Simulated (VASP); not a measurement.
# CsSnI3 (Pm-3m) in VASP: relaxation of volume and atoms at fixed shape with PBEsol

Aim: the relaxation of volume and atoms at fixed shape of CsSnI3 with PBEsol.

All numbers are computed with VASP 6.6.1; they aren't measurements. Logs are shortened: lines on timing, memory, paths and dates and some standing lists are left out, and cuts for length are marked.

### Step 1. The cell of the first run

It takes space group Pm-3m (No. 221, cubic). The conventional cell has a = 6.157 Å, b = 6.157 Å, c = 6.157 Å, α = 90.00°, β = 90.00°, γ = 90.00°. Within 5.7 Å of Cs (site symmetry m-3m) lie 12 I at 4.35 Å and 8 Sn at 5.33 Å. Sn (site symmetry m-3m) has 6 I at 3.08 Å within 4.1 Å. Within 4.1 Å of I (site symmetry 4/mmm) lie 2 Sn at 3.08 Å.

### Step 2. Relaxation of volume and atoms at fixed shape, PBEsol

The input, INCAR:

```
ALGO = Normal
EDIFF = 1E-6
EDIFFG = -0.03
ENCUT = 600
GGA = PS
IBRION = 2
ISIF = 8
ISMEAR = -1
ISYM = 0
LASPH = True
LCHARG = False
LREAL = Auto
LUSENCCL = False
LWAVE = False
NELM = 60
NSW = 100
PREC = Accurate
SIGMA = 0.05
```

The input, KPOINTS:

```
Automatic mesh
0
Gamma
  1 1 1
  0.25 0.25 0.25
```

The input, POSCAR:

```
CsSnI3
1.0
   12.3144620000      0.0000000000      0.0000000000
    0.0000000000     12.3144620000      0.0000000000
    0.0000000000      0.0000000000     12.3144620000
Cs Sn I
8 8 24
Direct
    0.0000000000      0.0000000000      0.0000000000
    0.0000000000      0.0000000000      0.5000000000
    0.0000000000      0.5000000000      0.0000000000
    0.0000000000      0.5000000000      0.5000000000
    0.5000000000      0.0000000000      0.0000000000
    0.5000000000      0.0000000000      0.5000000000
    0.5000000000      0.5000000000      0.0000000000
    0.5000000000      0.5000000000      0.5000000000
    0.2500000000      0.2500000000      0.2500000000
    0.2500000000      0.2500000000      0.7500000000
    0.2500000000      0.7500000000      0.2500000000
    0.2500000000      0.7500000000      0.7500000000
    0.7500000000      0.2500000000      0.2500000000
    0.7500000000      0.2500000000      0.7500000000
    0.7500000000      0.7500000000      0.2500000000
    0.7500000000      0.7500000000      0.7500000000
    0.2500000000      0.2500000000      0.0000000000
    0.2500000000      0.2500000000      0.5000000000
    0.2500000000      0.7500000000      0.0000000000
    0.2500000000      0.7500000000      0.5000000000
    0.7500000000      0.2500000000      0.0000000000
    0.7500000000      0.2500000000      0.5000000000
    0.7500000000      0.7500000000      0.0000000000
    0.7500000000      0.7500000000      0.5000000000
    0.0000000000      0.2500000000      0.2500000000
    0.0000000000      0.2500000000      0.7500000000
    0.0000000000      0.7500000000      0.2500000000
    0.0000000000      0.7500000000      0.7500000000
    0.5000000000      0.2500000000      0.2500000000
    0.5000000000      0.2500000000      0.7500000000
    0.5000000000      0.7500000000      0.2500000000
    0.5000000000      0.7500000000      0.7500000000
    0.2500000000      0.0000000000      0.2500000000
    0.2500000000      0.0000000000      0.7500000000
    0.2500000000      0.5000000000      0.2500000000
    0.2500000000      0.5000000000      0.7500000000
    0.7500000000      0.0000000000      0.2500000000
    0.7500000000      0.0000000000      0.7500000000
    0.7500000000      0.5000000000      0.2500000000
    0.7500000000      0.5000000000      0.7500000000
```

Potentials or basis: VASP PAW PBE potentials, release 64 (Cs_sv, Sn_d, I).

The run is started by

```bash
$ cat potpaw_PBE.64/Cs_sv/POTCAR potpaw_PBE.64/Sn_d/POTCAR potpaw_PBE.64/I/POTCAR > POTCAR
$ mpirun -np 1 vasp_std > vasp.out
```

OUTCAR:

```text
EDIFF = 1E-6
   EDIFFG = -0.03
   ENCUT = 600
   GGA = PS
   IBRION = 2
   ISIF = 8
   ISMEAR = -1
   ISYM = 0
   LASPH = True
   LREAL = Auto
   NELM = 60
   NSW = 100
   PREC = Accurate

 ion  position               nearest neighbor table
   1  0.000  0.000  0.000-
   2  0.000  0.000  0.500-
   3  0.000  0.500  0.000-
   4  0.000  0.500  0.500-
   5  0.500  0.000  0.000-
   6  0.500  0.000  0.500-
   7  0.500  0.500  0.000-
   8  0.500  0.500  0.500-
   9  0.250  0.250  0.250-  17 3.08  18 3.08  25 3.08  29 3.08  33 3.08  35 3.08
  10  0.250  0.250  0.750-  17 3.08  18 3.08  26 3.08  30 3.08  34 3.08  36 3.08
  11  0.250  0.750  0.250-  19 3.08  20 3.08  27 3.08  31 3.08  33 3.08  35 3.08
  12  0.250  0.750  0.750-  19 3.08  20 3.08  28 3.08  32 3.08  34 3.08  36 3.08
  13  0.750  0.250  0.250-  21 3.08  22 3.08  25 3.08  29 3.08  37 3.08  39 3.08
  14  0.750  0.250  0.750-  21 3.08  22 3.08  26 3.08  30 3.08  38 3.08  40 3.08
  15  0.750  0.750  0.250-  23 3.08  24 3.08  27 3.08  31 3.08  37 3.08  39 3.08
  16  0.750  0.750  0.750-  23 3.08  24 3.08  28 3.08  32 3.08  38 3.08  40 3.08
  17  0.250  0.250  0.000-   9 3.08  10 3.08
  18  0.250  0.250  0.500-   9 3.08  10 3.08
  19  0.250  0.750  0.000-  11 3.08  12 3.08
  20  0.250  0.750  0.500-  11 3.08  12 3.08
  21  0.750  0.250  0.000-  13 3.08  14 3.08
  22  0.750  0.250  0.500-  13 3.08  14 3.08
[... 16 lines left out ...]
  39  0.750  0.500  0.250-  13 3.08  15 3.08
  40  0.750  0.500  0.750-  14 3.08  16 3.08

IMPORTANT INFORMATION: All symmetrisations will be switched off!
NOSYMM: (Re-)initialisation of all symmetry stuff for point group C_1.

----------------------------------------------------------------------------------------

                                     Primitive cell

  volume of cell :    1867.4386

  direct lattice vectors                    reciprocal lattice vectors
    12.314462000  0.000000000  0.000000000     0.081205334  0.000000000  0.000000000
     0.000000000 12.314462000  0.000000000     0.000000000  0.081205334  0.000000000
     0.000000000  0.000000000 12.314462000     0.000000000  0.000000000  0.081205334

  length of vectors
    12.314462000 12.314462000 12.314462000     0.081205334  0.081205334  0.081205334

  position of ions in fractional coordinates (direct lattice)
     0.000000000  0.000000000  0.000000000
     0.000000000  0.000000000  0.500000000
     0.000000000  0.500000000  0.000000000
     0.000000000  0.500000000  0.500000000
     0.500000000  0.000000000  0.000000000
     0.500000000  0.000000000  0.500000000
[... 32 lines left out ...]
     0.750000000  0.500000000  0.250000000
     0.750000000  0.500000000  0.750000000

  ion indices of the primitive-cell ions
   primitive index   ion index
                 1           1
                 2           2
                 3           3
                 4           4
                 5           5
                 6           6
[... 32 lines left out ...]
                39          39
                40          40

----------------------------------------------------------------------------------------

 KPOINTS: Automatic mesh

Automatic generation of k-mesh.
 Grid dimensions read from file:
 generate k-points for:    1    1    1

 Generating k-lattice:

  Cartesian coordinates                     Fractional coordinates (reciprocal lattice)
     0.081205334  0.000000000  0.000000000     1.000000000  0.000000000  0.000000000
     0.000000000  0.081205334  0.000000000     0.000000000  1.000000000  0.000000000
     0.000000000  0.000000000  0.081205334     0.000000000  0.000000000  1.000000000

  Length of vectors
     0.081205334  0.081205334  0.081205334

  Shift w.r.t. Gamma in fractional coordinates (k-lattice)
     0.250000000  0.250000000  0.250000000

 Subroutine IBZKPT returns following result:
 ===========================================

 Found      4 irreducible k-points:

 Following reciprocal coordinates:
            Coordinates               Weight
  0.250000  0.250000  0.250000      2.000000
 -0.250000  0.250000  0.250000      2.000000
 -0.250000 -0.250000  0.250000      2.000000
  0.250000 -0.250000  0.250000      2.000000
   k-points           NKPTS =      4   k-points in BZ     NKDIM =      4   number of bands    NBANDS=    211
   number of dos      NEDOS =    301   number of ions     NIONS =     40
   total plane-waves  NPLWV = 941192
   dimension x,y,z NGX =    98 NGY =   98 NGZ =   98
   dimension x,y,z NGXF=   196 NGYF=  196 NGZF=  196
   ions per type =               8   8  24
   NGX,Y,Z   is equivalent  to a cutoff of  13.23, 13.23, 13.23 a.u.
   NGXF,Y,Z  is equivalent  to a cutoff of  26.46, 26.46, 26.46 a.u.
 SYSTEM =  unknown system
   PREC   = accura    normal or accurate (medium, high low for compatibility)
   ISTART =      0    job   : 0-new  1-cont  2-samecut
   ICHARG =      2    charge: 1-file 2-atom 10-const
   ISPIN  =      1    spin polarized calculation?
   LNONCOLLINEAR =      F non collinear calculations
   LSORBIT =      F    spin-orbit coupling
   LASPH  =      T    aspherical Exc in radial PAW
   ENCUT  =  600.0 eV  44.10 Ry    6.64 a.u.  24.60 24.60 24.60*2*pi/ulx,y,z
   NELM   =     60;   NELMIN=  2; NELMDL= -5     # of ELM steps
   EDIFF  = 0.1E-05   stopping-criterion for ELM
   LREAL  =      T    real-space projection
   EDIFFG = -.3E-01   stopping-criterion for IOM
   NSW    =    100    number of steps for IOM
   IBRION =      2    ionic relax: 0-MD 1-quasi-New 2-CG
   NFREE  =      1    steps in history (QN), initial steepest desc. (CG)
   ISIF   =      8    stress and relaxation
   ISYM   =      0    0-nonsym 1-usesym 2-fastsym
   POTIM  = 0.5000    time-step for ionic-motion
   TEBEG  =    0.0;   TEEND  =   0.0 temperature during run
   PSTRESS=    0.0 pullay stress
   NELECT =     352.0000    total number of electrons
   NUPDOWN=      -1.0000    fix difference up-down
   EMIN   =  10.00;   EMAX   =-10.00  energy-range for DOS
   EFERMI =   0.00;   METHOD = LEGACY
   ISMEAR =    -1;   SIGMA  =   0.05  broadening in eV -4-tet -1-fermi 0-gaus
   EFERMI_NEDOS =   21; number of points for ismear=-14 and -15
   IALGO  =     38    algorithm
   IMIX   =      4    mixing-type and parameters
     AMIX     =   0.40;   BMIX     =  1.00
     AMIX_MAG =   1.60;   BMIX_MAG =  1.00
  volume/ion in A,a.u.               =      46.69       315.05
  Fermi-wavevector in a.u.,A,eV,Ry     =   0.938657  1.773805 11.987781  0.881077
  Thomas-Fermi vector in A             =   2.065891
   LORBIT       =      0    0 simple, 1 ext, 2 COOP (PROOUT), +10 PAW based schemes
   GGA     = PS    functional components
   LHFCALC =     F    Hartree Fock is set to
   AEXX    =    0.0000 exact exchange contribution
   IVDW    =     0    specifies the selected vdW correction
   LEPSILON=     F    determine dielectric tensor
   LRPA    =     F    only Hartree local field effects (RPA)
 conjugate gradient relaxation of ions
 non-spin polarized calculation
  energy-cutoff  :      600.00
  volume of cell :     1867.44
 maximum number of plane-waves:     62368
 NGX is ok and might be reduce to    98

--------------------------------------- Ionic step        1  -------------------------------------------

 number of electron     352.0000096 magnetization

 Free energy of the ion-electron system (eV)
  ---------------------------------------------------
  ext. energy  EPLUGINS =         0.00000000
  ---------------------------------------------------
  free energy    TOTEN  =      -121.38313281 eV

  energy without entropy =     -121.38313280  energy(sigma->0) =     -121.38313281

------------------------ aborting loop because EDIFF is reached ----------------------------------------

  FORCE on cell =-STRESS in cart. coord.  units (eV):
  Direction    XX          YY          ZZ          XY          YZ          ZX
  --------------------------------------------------------------------------------------
  -------------------------------------------------------------------------------------
  Total       -4.1183458     -4.1184312     -4.1181920     -0.0000017      0.0000022      0.0000043
  in kB       -3.5333533     -3.5334265     -3.5332213     -0.0000015      0.0000019      0.0000037
  external PRESSURE =      -3.5333337 kB  Pullay stress =       0.0000000 kB

 VOLUME and BASIS-vectors are now :
 -----------------------------------------------------------------------------
  energy-cutoff  :      600.00
  volume of cell :     1867.44
      direct lattice vectors                 reciprocal lattice vectors
    12.314462000  0.000000000  0.000000000     0.081205334  0.000000000  0.000000000
     0.000000000 12.314462000  0.000000000     0.000000000  0.081205334  0.000000000
     0.000000000  0.000000000 12.314462000     0.000000000  0.000000000  0.081205334
[... 115 lines left out ...]
      9.18997      6.12665      3.06332        -0.000002      0.000002      0.000001
      9.18997      6.12665      9.18997         0.000000     -0.000002     -0.000002
 -----------------------------------------------------------------------------------
    total drift:                               -0.000002     -0.000006      0.000007

  FREE ENERGIE OF THE ION-ELECTRON SYSTEM (eV)
  ---------------------------------------------------
  free  energy   TOTEN  =      -121.4281918563 eV

  energy  without entropy=     -121.4281918545  energy(sigma->0) =     -121.42819186

--------------------------------------- Ionic step        3  -------------------------------------------

 number of electron     352.0000000 magnetization

 Free energy of the ion-electron system (eV)
  ---------------------------------------------------
  ext. energy  EPLUGINS =         0.00000000
  ---------------------------------------------------
  free energy    TOTEN  =      -121.43202614 eV

  energy without entropy =     -121.43202614  energy(sigma->0) =     -121.43202614

 E-fermi :   3.0861     XC(G=0):  -7.8692

 val. band max:        2.0032512899   @ k =   0.2500  -0.2500   0.2500
 cond. band min:       4.2064882361   @ k =  -0.2500  -0.2500   0.2500
 fundamental gap:      2.2032369462
 Fermi energy:         3.0860680489

 k-point     1 :       0.2500    0.2500    0.2500
  band No.  band energies     occupation
      1     -19.1563      2.00000
      2     -19.1559      2.00000
      3     -19.1559      2.00000
      4     -19.1559      2.00000
      5     -19.1556      2.00000
      6     -19.1556      2.00000
[... 753 lines left out ...]
    187       4.7856      0.00000
    188       4.7856      0.00000
 [bands above 188 left out]

------------------------ aborting loop because EDIFF is reached ----------------------------------------

  FORCE on cell =-STRESS in cart. coord.  units (eV):
  Direction    XX          YY          ZZ          XY          YZ          ZX
  --------------------------------------------------------------------------------------
  -------------------------------------------------------------------------------------
  Total       -0.9055159     -0.9055190     -0.9055193      0.0000007      0.0000019     -0.0000008
  in kB       -0.7914090     -0.7914117     -0.7914120      0.0000006      0.0000017     -0.0000007
  external PRESSURE =      -0.7914109 kB  Pullay stress =       0.0000000 kB

 VOLUME and BASIS-vectors are now :
 -----------------------------------------------------------------------------
  energy-cutoff  :      600.00
  volume of cell :     1833.18
      direct lattice vectors                 reciprocal lattice vectors
    12.238698229  0.000000000  0.000000000     0.081708036  0.000000000  0.000000000
     0.000000000 12.238698229  0.000000000     0.000000000  0.081708036  0.000000000
     0.000000000  0.000000000 12.238698229     0.000000000  0.000000000  0.081708036
[... 41 lines left out ...]
      9.17902      6.11935      3.05967         0.000000     -0.000007     -0.000000
      9.17902      6.11935      9.17902        -0.000000      0.000009      0.000000
 -----------------------------------------------------------------------------------
    total drift:                                0.000004     -0.000012      0.000004

  FREE ENERGIE OF THE ION-ELECTRON SYSTEM (eV)
  ---------------------------------------------------
  free  energy   TOTEN  =      -121.4320261399 eV

  energy  without entropy=     -121.4320261382  energy(sigma->0) =     -121.43202614

 reached required accuracy - stopping structural energy minimisation
```

Wall time 6.9 min (1 × NVIDIA H100 80GB with 1 thread of AMD EPYC 7R13 (Zen 3), shared host); peak memory 2.9 GiB.

Results:

```
Free energy                           : -121.4320 eV
Relaxed volume                        : 45.83 Å³/atom
Relaxed cell                          : a = 12.239 Å, b = 12.239 Å, c = 12.239 Å, α = 90.00°, β = 90.00°, γ = 90.00°
Space group after relaxing (to 0.1 Å) : Pm-3m (No. 221)
Energy gained by relaxing             : 1.2 meV/atom
Ionic steps                           : 3
Pressure after relaxing               : -0.1 GPa
Band gap on the k mesh                : 2.20 eV
```

The path:
| step | energy change (eV) | largest force (eV/Å) | pressure (GPa) | volume (Å³) |
| --- | --- | --- | --- | --- |
| 1 | 0.0000 | 0.0000 | -0.35 | 1867.44 |
| 2 | -0.0451 | 0.0000 | -0.11 | 1839.75 |
| 3 | -0.0489 | 0.0000 | -0.08 | 1833.18 |

Final structure:
```cif
data_structure
_symmetry_space_group_name_H-M 'P 1'
_symmetry_Int_Tables_number 1
_cell_length_a 12.2387
_cell_length_b 12.2387
_cell_length_c 12.2387
_cell_angle_alpha 90.000
_cell_angle_beta 90.000
_cell_angle_gamma 90.000
_cell_volume 1833.18
loop_
_atom_site_label
_atom_site_type_symbol
_atom_site_fract_x
_atom_site_fract_y
_atom_site_fract_z
_atom_site_occupancy
Cs1 Cs 0.00000 0.00000 0.00000 1
Cs2 Cs 0.00000 0.00000 0.50000 1
Cs3 Cs 0.00000 0.50000 0.00000 1
Cs4 Cs 0.00000 0.50000 0.50000 1
Cs5 Cs 0.50000 0.00000 0.00000 1
Cs6 Cs 0.50000 0.00000 0.50000 1
Cs7 Cs 0.50000 0.50000 0.00000 1
Cs8 Cs 0.50000 0.50000 0.50000 1
Sn1 Sn 0.25000 0.25000 0.25000 1
Sn2 Sn 0.25000 0.25000 0.75000 1
Sn3 Sn 0.25000 0.75000 0.25000 1
Sn4 Sn 0.25000 0.75000 0.75000 1
Sn5 Sn 0.75000 0.25000 0.25000 1
Sn6 Sn 0.75000 0.25000 0.75000 1
Sn7 Sn 0.75000 0.75000 0.25000 1
Sn8 Sn 0.75000 0.75000 0.75000 1
I1 I 0.25000 0.25000 0.00000 1
I2 I 0.25000 0.25000 0.50000 1
I3 I 0.25000 0.75000 0.00000 1
I4 I 0.25000 0.75000 0.50000 1
I5 I 0.75000 0.25000 0.00000 1
I6 I 0.75000 0.25000 0.50000 1
I7 I 0.75000 0.75000 0.00000 1
I8 I 0.75000 0.75000 0.50000 1
I9 I 0.00000 0.25000 0.25000 1
I10 I 0.00000 0.25000 0.75000 1
I11 I 0.00000 0.75000 0.25000 1
I12 I 0.00000 0.75000 0.75000 1
I13 I 0.50000 0.25000 0.25000 1
I14 I 0.50000 0.25000 0.75000 1
I15 I 0.50000 0.75000 0.25000 1
I16 I 0.50000 0.75000 0.75000 1
I17 I 0.25000 0.00000 0.25000 1
I18 I 0.25000 0.00000 0.75000 1
I19 I 0.25000 0.50000 0.25000 1
I20 I 0.25000 0.50000 0.75000 1
I21 I 0.75000 0.00000 0.25000 1
I22 I 0.75000 0.00000 0.75000 1
I23 I 0.75000 0.50000 0.25000 1
I24 I 0.75000 0.50000 0.75000 1
```

Levels at points of the mesh, in eV from the valence-band top:
```tsv
k point	band 174	band 175	band 176	band 177	band 178	band 179
(0.25, 0.25, 0.25)	-0.26	-0.26	0.00	2.20	2.20	2.48
```

Caveat: the PAW data sets were made with another functional, which shifts forces and pressure a little; spin-orbit coupling is left out, which moves the levels of the heavy elements; a shifted mesh leaves out Γ, where band edges can lie. A k mesh can miss the band edges.
